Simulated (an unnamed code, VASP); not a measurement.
## One calculation of SiC, two programs

```
Si C
1.0
     4.34800    0.00000    0.00000
     0.00000   -4.34800    0.00000
     0.00000    0.00000   -4.34800
Si C
4 4
Direct
  0.00000 0.47240 0.50000
  0.50000 0.00000 0.50000
  0.50000 0.50000 0.00000
  0.00000 0.00000 0.00000
  0.75000 0.75000 0.75000
  0.25000 0.25000 0.75000
  0.25000 0.75000 0.25000
  0.75000 0.25000 0.25000
```

Alike in both runs: task single point; functional r2SCAN; k mesh 6 × 6 × 6; occupations gaussian, width 0.05 eV; no spin polarisation.

|  | VASP | unnamed code |
| --- | --- | --- |
| version | VASP 6.6.1 | unnamed code |
| potentials or method | VASP PAW PBE potentials, release 64 (Si, C) | scalar-relativistic, plane waves, PAW |
| plane-wave cutoff (eV) | 520 | 500 |
| valence electrons in the cell | 32 | 32 |

```csv
,VASP,unnamed code,unnamed code less VASP
gap on the k mesh at the Fermi level (eV),1.22,1.21,-0.010
least direct gap on the mesh (eV),1.22,1.21,-0.010
pressure (GPa),1.6,1.8,+0.20
"traceless stress, the component that is largest in VASP (GPa)",-1.90,-1.92,-0.018
rms of the force components (eV/Å),0.754,0.756,+0.0019
```

VASP's potentials were made for PBE, not for r2SCAN. Atom by atom the forces differ by 0.002 eV/Å (rms over components).

How long it took:

|  | VASP | unnamed code |
| --- | --- | --- |
| wall time | not given | 4.9 s |
| run on | 1 core | 2 threads |
| processor | AMD EPYC 7R13 (Zen 3) | Intel Xeon 6975P-C (Granite Rapids) |
| launch command | `mpirun -np 1 vasp_std > vasp.out` | `dft run input.yaml --threads 2 --pin off --max-ram 5120MiB --backend cpu --events-out ev --progress --plain --runs-dir out` |

Each time is that of a single run on a host shared with other jobs, which can slow it. A run may also have computed things that aren't shown. The unnamed code was a development build. These times show the scale of the cost.
